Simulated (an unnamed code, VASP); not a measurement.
C: VASP beside the unnamed code

```
C
1.0
     2.50387    0.00000    0.00000
    -1.25194    2.16842    0.00000
     0.00000    0.00000    4.12717
C
4
Direct
  0.33333 0.66667 0.99975
  0.66667 0.33333 0.49975
  0.33333 0.66667 0.37425
  0.66667 0.33333 0.87425
```

Change from the starting cell: strained cell.

Alike in both runs: functional r2SCAN; k mesh 9 × 9 × 6; occupations gaussian, width 0.02 eV; no spin polarisation.

The unnamed code relaxed the structure, and its values are those at the end. VASP's run is a single point on that final structure, the one shown.

|  | VASP | unnamed code |
| --- | --- | --- |
| version | VASP 6.6.1 | unnamed code |
| potentials or method | VASP PAW PBE potentials, release 64 (C_h) | scalar-relativistic, plane waves, PAW |
| plane-wave cutoff (eV) | 1430 | 500 |
| valence electrons in the cell | 16 | 16 |

```csv
,VASP,unnamed code,unnamed code less VASP
gap on the k mesh at the Fermi level (eV),3.56,3.57,+0.012
least direct gap on the mesh (eV),5.11,5.12,+0.005
pressure (GPa),3.9,4.5,+0.60
```

VASP's potentials were made for PBE, not for r2SCAN. With one functional, cell and mesh, what is left measures potentials, basis and numerics. The unnamed code's warnings: stress scf threshold loose.

Cost of the runs:

- unnamed code: 2.7 s of wall time on 4 threads of an Arm Neoverse V1, started by `dft run input.yaml --threads 4 --pin off --max-ram 10240MiB --backend cpu --events-out ev --progress --plain --runs-dir out`.

Each run was timed once on a host shared with other jobs, which can slow it. The unnamed code's time covers its whole relaxation, of 4 steps. The unnamed code was a development build. These times show the scale of the cost.
